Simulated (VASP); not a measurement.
**GaN: single point with r2SCAN**

GaN:

```
Ga N
1.0
     0.00000    2.25350    2.25350
     2.25350    0.00000    2.25350
     2.25350    2.25350    0.00000
Ga N
1 1
Direct
  0.00000 0.00000 0.00000
  0.25000 0.25000 0.25000
```

* Program: VASP 6.6.1
* Task: single point
* Functional: r2SCAN
* Potentials or basis: VASP PAW PBE potentials, release 64 (Ga_d, N_h)
* Cutoff: 1460 eV
* k mesh: 10 × 10 × 10
* Occupations: fermi-dirac, width 0.05 eV
* Spin: no spin polarisation
* Dipole correction: no
* Further INCAR settings: ALGO = Normal; EDIFF = 1e-06; NBANDS = 16

```json
{
 "Pressure": "-0.1 GPa",
 "Band gap on the k mesh": "2.12 eV"
}
```

Levels at points of the mesh, in eV from the valence-band top:
| k point | band 5 | band 6 | band 7 | band 8 | band 9 | band 10 | band 11 | band 12 | band 13 | band 14 |
| --- | --- | --- | --- | --- | --- | --- | --- | --- | --- | --- |
| (0.00, 0.00, 0.00) | -13.48 | -13.48 | 0.00 | 0.00 | 0.00 | 2.12 | 11.01 | 11.01 | 11.01 | 18.56 |
| (0.50, 0.00, 0.00) | -13.43 | -12.35 | -7.15 | -1.00 | -1.00 | 5.16 | 9.44 | 11.00 | 11.00 | 16.50 |
| (0.50, 0.50, 0.00) | -13.40 | -11.97 | -6.21 | -2.78 | -2.78 | 3.77 | 7.24 | 12.58 | 14.94 | 14.94 |

Run time: 4.2 min on 1 thread of AMD EPYC 7R13 Processor (Zen 3), with other jobs on the host, peak memory 0.29 GiB.

Caveat: the PAW data sets were made with another functional, which shifts forces and pressure a little.
